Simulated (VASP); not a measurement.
# BaTlN (Fmm2) in VASP: single point with PBE

Aim: the single point of BaTlN with PBE.

Everything below comes from runs of VASP 6.6.1. Logs are shortened: lines on timing, memory, paths and dates and some standing lists are left out, and cuts for length are marked.

## (1) The cell of the first run

Symmetry: Fmm2, No. 42, orthorhombic system. The conventional cell has a = 3.799 Å, b = 6.647 Å, c = 13.052 Å, α = 90.00°, β = 90.00°, γ = 90.00°. Ba (site symmetry mm2) has 2 N at 2.47 Å and 1 Tl at 3.21 Å within 3.3 Å. Tl (site symmetry mm2) has 2 N at 2.50 Å and 1 Ba at 3.21 Å within 3.3 Å. N (site symmetry mm2) has 2 Ba at 2.47 Å and 2 Tl at 2.50 Å within 3.3 Å.

The cell was generated, and may not be a known phase.

## (2) Single point, PBE

File INCAR:

```
  PREC = Accurate
  ENCUT = 600
  EDIFF = 1E-6
  ISMEAR = 0
  SIGMA = 0.15
  LREAL = False
  LASPH = True
  NELM = 120
  ALGO = Normal
  ISIF = 2
  LWAVE = False
  LCHARG = True
  GGA = PE
  LELF = True
  LVHAR = True
  NBANDS = 21
  GGA_COMPAT = False
```

File KPOINTS:

```
regular mesh
0
Gamma
  5 5 5
```

File POSCAR:

```
BaTlN
1.0
    0.0000000000      3.3237019081      6.5257750768
    1.8996806404      0.0000000000      6.5257750768
    1.8996806404      3.3237019081      0.0000000000
Ba Tl N
1 1 1
Direct
    0.0443269210      0.0443269210      0.9556730790
    0.2900641817      0.2900641817      0.7099358183
    0.6656079173      0.6656079173      0.3343920827
```

Potentials or basis: VASP PAW PBE potentials, release 64 (Ba_sv, Tl_d, N).

Run with:

```
$ cat potpaw_PBE.64/Ba_sv/POTCAR potpaw_PBE.64/Tl_d/POTCAR potpaw_PBE.64/N/POTCAR > POTCAR
$ mpirun -np 1 vasp_std > vasp.out
```

OUTCAR:

```text
PREC = Accurate
   ENCUT = 600
   EDIFF = 1E-6
   ISMEAR = 0
   LREAL = False
   LASPH = True
   NELM = 120
   ISIF = 2
   GGA = PE

 ion  position               nearest neighbor table
   1  0.044  0.044  0.956-   3 2.47   3 2.47   2 3.21   2 3.82   2 3.82
   2  0.290  0.290  0.710-   3 2.50   3 2.50   1 3.21   1 3.82   1 3.82
   3  0.666  0.666  0.334-   1 2.47   1 2.47   2 2.50   2 2.50

  LATTYP: Found a face centered orthorhombic cell.
 ALAT       =     3.7993612808
 B/A-ratio  =     1.7496108753
 C/A-ratio  =     3.4351958629

  Lattice vectors:

 A1 = (   0.0000000000,   3.3237019081,   6.5257750768)
 A2 = (   1.8996806404,   0.0000000000,   6.5257750768)
 A3 = (   1.8996806404,   3.3237019081,   0.0000000000)

Analysis of symmetry for initial positions (statically):
=====================================================================
 Subroutine PRICEL returns:
 Original cell was already a primitive cell.

 Routine SETGRP: Setting up the symmetry group for a
 face centered orthorhombic supercell.

 Subroutine GETGRP returns: Found  4 space group operations
 (whereof  4 operations were pure point group operations)
 out of a pool of  8 trial point group operations.

The static configuration has the point symmetry C_2v.

Analysis of symmetry for dynamics (positions and initial velocities):
=====================================================================
 Subroutine PRICEL returns:
 Original cell was already a primitive cell.

 Routine SETGRP: Setting up the symmetry group for a
 face centered orthorhombic supercell.

 Subroutine GETGRP returns: Found  4 space group operations
 (whereof  4 operations were pure point group operations)
 out of a pool of  8 trial point group operations.

The dynamic configuration has the point symmetry C_2v.

 Subroutine INISYM returns: Found  4 space group operations
 (whereof  4 operations are pure point group operations),
 and found     1 'primitive' translations

----------------------------------------------------------------------------------------

                                     Primitive cell

  volume of cell :      82.4071

  direct lattice vectors                    reciprocal lattice vectors
     0.000000000  3.323701908  6.525775077    -0.263202135  0.150434670  0.076619251
     1.899680640  0.000000000  6.525775077     0.263202135 -0.150434670  0.076619251
     1.899680640  3.323701908  0.000000000     0.263202135  0.150434670 -0.076619251

  length of vectors
     7.323437357  6.796655566  3.828286942     0.312692282  0.312692282  0.312692282

  position of ions in fractional coordinates (direct lattice)
     0.044326921  0.044326921  0.955673079
     0.290064182  0.290064182  0.709935818
     0.665607917  0.665607917  0.334392083

  ion indices of the primitive-cell ions
   primitive index   ion index
                 1           1
                 2           2
                 3           3

----------------------------------------------------------------------------------------

 KPOINTS: regular mesh

Automatic generation of k-mesh.
 Grid dimensions read from file:
 generate k-points for:    5    5    5

 Generating k-lattice:

  Cartesian coordinates                     Fractional coordinates (reciprocal lattice)
    -0.052640427  0.030086934  0.015323850     0.200000000  0.000000000  0.000000000
     0.052640427 -0.030086934  0.015323850    -0.000000000  0.200000000 -0.000000000
     0.052640427  0.030086934 -0.015323850     0.000000000 -0.000000000  0.200000000

  Length of vectors
     0.062538456  0.062538456  0.062538456

  Shift w.r.t. Gamma in fractional coordinates (k-lattice)
     0.000000000  0.000000000  0.000000000

 Subroutine IBZKPT returns following result:
 ===========================================

 Found     27 irreducible k-points:

 Following reciprocal coordinates:
            Coordinates               Weight
  0.000000  0.000000  0.000000      1.000000
  0.200000 -0.000000 -0.000000      8.000000
  0.400000 -0.000000 -0.000000      8.000000
  0.200000  0.200000  0.000000      2.000000
  0.400000  0.200000  0.000000      8.000000
 -0.400000  0.200000  0.000000      8.000000
[... 16 lines left out ...]
 -0.400000  0.000000  0.400000      4.000000
 -0.400000  0.200000  0.400000      4.000000
 [... further k-points ...]
   k-points           NKPTS =     27   k-points in BZ     NKDIM =     27   number of bands    NBANDS=     21
   number of dos      NEDOS =    301   number of ions     NIONS =      3
   total plane-waves  NPLWV = 103680
   dimension x,y,z NGX =    60 NGY =   54 NGZ =   32
   dimension x,y,z NGXF=   120 NGYF=  108 NGZF=   64
   ions per type =               1   1   1
   NGX,Y,Z   is equivalent  to a cutoff of  13.62, 13.21, 13.90 a.u.
   NGXF,Y,Z  is equivalent  to a cutoff of  27.24, 26.42, 27.79 a.u.
 SYSTEM =  unknown system
   PREC   = accura    normal or accurate (medium, high low for compatibility)
   ISTART =      0    job   : 0-new  1-cont  2-samecut
   ICHARG =      2    charge: 1-file 2-atom 10-const
   ISPIN  =      1    spin polarized calculation?
   LNONCOLLINEAR =      F non collinear calculations
   LSORBIT =      F    spin-orbit coupling
   LASPH  =      T    aspherical Exc in radial PAW
   ENCUT  =  600.0 eV  44.10 Ry    6.64 a.u.  14.63 13.57  7.65*2*pi/ulx,y,z
   NELM   =    120;   NELMIN=  2; NELMDL= -5     # of ELM steps
   EDIFF  = 0.1E-05   stopping-criterion for ELM
   LREAL  =      F    real-space projection
   EDIFFG = 0.1E-04   stopping-criterion for IOM
   NSW    =      0    number of steps for IOM
   IBRION =     -1    ionic relax: 0-MD 1-quasi-New 2-CG
   NFREE  =      0    steps in history (QN), initial steepest desc. (CG)
   ISIF   =      2    stress and relaxation
   ISYM   =      2    0-nonsym 1-usesym 2-fastsym
   POTIM  = 0.5000    time-step for ionic-motion
   TEBEG  =    0.0;   TEEND  =   0.0 temperature during run
   PSTRESS=    0.0 pullay stress
   NELECT =      28.0000    total number of electrons
   NUPDOWN=      -1.0000    fix difference up-down
   EMIN   =  10.00;   EMAX   =-10.00  energy-range for DOS
   EFERMI =   0.00;   METHOD = LEGACY
   ISMEAR =     0;   SIGMA  =   0.15  broadening in eV -4-tet -1-fermi 0-gaus
   EFERMI_NEDOS =   21; number of points for ismear=-14 and -15
   IALGO  =     38    algorithm
   IMIX   =      4    mixing-type and parameters
     AMIX     =   0.40;   BMIX     =  1.00
     AMIX_MAG =   1.60;   BMIX_MAG =  1.00
  volume/ion in A,a.u.               =      27.47       185.37
  Fermi-wavevector in a.u.,A,eV,Ry     =   1.142368  2.158762 17.755657  1.305004
  Thomas-Fermi vector in A             =   2.279066
   LORBIT       =      0    0 simple, 1 ext, 2 COOP (PROOUT), +10 PAW based schemes
   GGA     = PE    functional components
   LHFCALC =     F    Hartree Fock is set to
   AEXX    =    0.0000 exact exchange contribution
   IVDW    =     0    specifies the selected vdW correction
   LEPSILON=     F    determine dielectric tensor
   LRPA    =     F    only Hartree local field effects (RPA)
 non-spin polarized calculation
 Gauss-broadening in eV      SIGMA  =   0.15
  energy-cutoff  :      600.00
  volume of cell :       82.41
 maximum number of plane-waves:      2774
   NGX = 29   NGY = 27   NGZ = 15

 number of electron      28.0000000 magnetization

 Free energy of the ion-electron system (eV)
  ---------------------------------------------------
  ext. energy  EPLUGINS =         0.00000000
  ---------------------------------------------------
  free energy    TOTEN  =       -11.90736216 eV

  energy without entropy =      -11.90645881  energy(sigma->0) =      -11.90691049

 E-fermi :   3.6392     XC(G=0):  -9.1599

 val. band max:        3.4306228435   @ k =   0.0000   0.0000   0.0000
 cond. band min:       3.8149299498   @ k =   0.4000   0.4000   0.0000
 fundamental gap:      0.3843071063
 Fermi energy:         3.6392176028

 k-point     1 :       0.0000    0.0000    0.0000
  band No.  band energies     occupation
      1     -24.0231      2.00000
      2     -10.5690      2.00000
      3      -8.7659      2.00000
      4      -8.6147      2.00000
      5      -7.8027      2.00000
      6      -7.4247      2.00000
[... 13 lines left out ...]
     20       9.5092      0.00000
     21      10.7830      0.00000

 k-point     2 :       0.2000   -0.0000   -0.0000
  band No.  band energies     occupation
      1     -23.9531      2.00000
      2     -10.5558      2.00000
      3      -9.2640      2.00000
      4      -8.8930      2.00000
      5      -7.6570      2.00000
      6      -7.4287      2.00000
[... 13 lines left out ...]
     20       9.2168      0.00000
     21       9.9876      0.00000

 k-point     3 :       0.4000   -0.0000   -0.0000
  band No.  band energies     occupation
      1     -23.8359      2.00000
      2     -10.8726      2.00000
      3      -9.4315      2.00000
      4      -9.1494      2.00000
      5      -7.8879      2.00000
      6      -7.4593      2.00000
[... 13 lines left out ...]
     20       9.8435      0.00000
     21      10.2206      0.00000

 k-point     4 :       0.2000    0.2000    0.0000
  band No.  band energies     occupation
      1     -24.0228      2.00000
      2     -10.6054      2.00000
      3      -8.7672      2.00000
      4      -8.6069      2.00000
      5      -7.7728      2.00000
      6      -7.4163      2.00000
[... 13 lines left out ...]
     20      10.2353      0.00000
     21      10.6648      0.00000

 k-point     5 :       0.4000    0.2000    0.0000
  band No.  band energies     occupation
      1     -23.9528      2.00000
      2     -10.5732      2.00000
      3      -9.2926      2.00000
      4      -8.8969      2.00000
      5      -7.6988      2.00000
      6      -7.4062      2.00000
[... 13 lines left out ...]
     20       9.3341      0.00000
     21      10.5105      0.00000
[... 382 lines left out ...]
     20       9.7663      0.00000
     21      10.2479      0.00000

 k-point    22 :       0.4000    0.0000    0.4000
  band No.  band energies     occupation
      1     -23.8596      2.00000
      2     -10.3015      2.00000
      3      -9.9913      2.00000
      4      -8.8899      2.00000
      5      -7.8792      2.00000
      6      -7.4104      2.00000
[... 13 lines left out ...]
     20       9.7011      0.00000
     21      10.2423      0.00000

 k-point    23 :      -0.4000    0.0000    0.4000
  band No.  band energies     occupation
      1     -23.8184      2.00000
      2     -10.4069      2.00000
      3      -9.9594      2.00000
      4      -9.2561      2.00000
      5      -7.7734      2.00000
      6      -7.4029      2.00000
[... 13 lines left out ...]
     20       9.3028      0.00000
     21      10.2305      0.00000

 k-point    24 :      -0.4000    0.2000    0.4000
  band No.  band energies     occupation
      1     -23.8594      2.00000
      2     -10.3328      2.00000
      3      -9.9944      2.00000
      4      -8.8829      2.00000
      5      -7.8437      2.00000
      6      -7.4038      2.00000
[... 13 lines left out ...]
     20       9.6865      0.00000
     21      10.5337      0.00000

 [... further k-points ...]

------------------------ aborting loop because EDIFF is reached ----------------------------------------

  FORCE on cell =-STRESS in cart. coord.  units (eV):
  Direction    XX          YY          ZZ          XY          YZ          ZX
  --------------------------------------------------------------------------------------
  -------------------------------------------------------------------------------------
  Total        0.9081276      0.1851703      0.7000811      0.0000000      0.0000000      0.0000000
  in kB       17.6560145      3.6001217     13.6111303      0.0000000      0.0000000      0.0000000
  external PRESSURE =      11.6224221 kB  Pullay stress =       0.0000000 kB

 VOLUME and BASIS-vectors are now :
 -----------------------------------------------------------------------------
  energy-cutoff  :      600.00
  volume of cell :       82.41
      direct lattice vectors                 reciprocal lattice vectors
     0.000000000  3.323701908  6.525775077    -0.263202135  0.150434670  0.076619251
     1.899680640  0.000000000  6.525775077     0.263202135 -0.150434670  0.076619251
     1.899680640  3.323701908  0.000000000     0.263202135  0.150434670 -0.076619251

 POSITION                                       TOTAL-FORCE (eV/Angst)
 -----------------------------------------------------------------------------------
      1.89968      3.32370      0.57854         0.000000      0.000000     -0.365770
      1.89968      3.32370      3.78579         0.000000      0.000000      0.046673
      1.89968      3.32370      8.68722         0.000000      0.000000      0.319097
 -----------------------------------------------------------------------------------
    total drift:                                0.000003     -0.000001      0.000187

  FREE ENERGIE OF THE ION-ELECTRON SYSTEM (eV)
  ---------------------------------------------------
  free  energy   TOTEN  =       -11.9073621589 eV

  energy  without entropy=      -11.9064588119  energy(sigma->0) =      -11.90691049
```

Run time: 3.2 min. Hardware: 1 thread of Intel Xeon 8481C, shared host; peak memory 0.34 GiB.

Results:

| Quantity | Value |
| --- | --- |
| Free energy | -11.9074 eV |
| Pressure | 1.2 GPa |
| Largest force | 0.366 eV/Å |
| Band gap on the k mesh | 0.38 eV (least direct gap 0.39 eV) |

Forces in eV/Å, atoms in the order of the input:
```
Ba   0.000  0.000 -0.366
Tl   0.000  0.000  0.047
N    0.000  0.000  0.319
```

Stress tensor (GPa, compression positive):
```
1.77 0.00 0.00
0.00 0.36 0.00
0.00 0.00 1.36
```

Caveat: spin-orbit coupling is left out, which moves the levels of the heavy elements. A k mesh can miss the band edges.
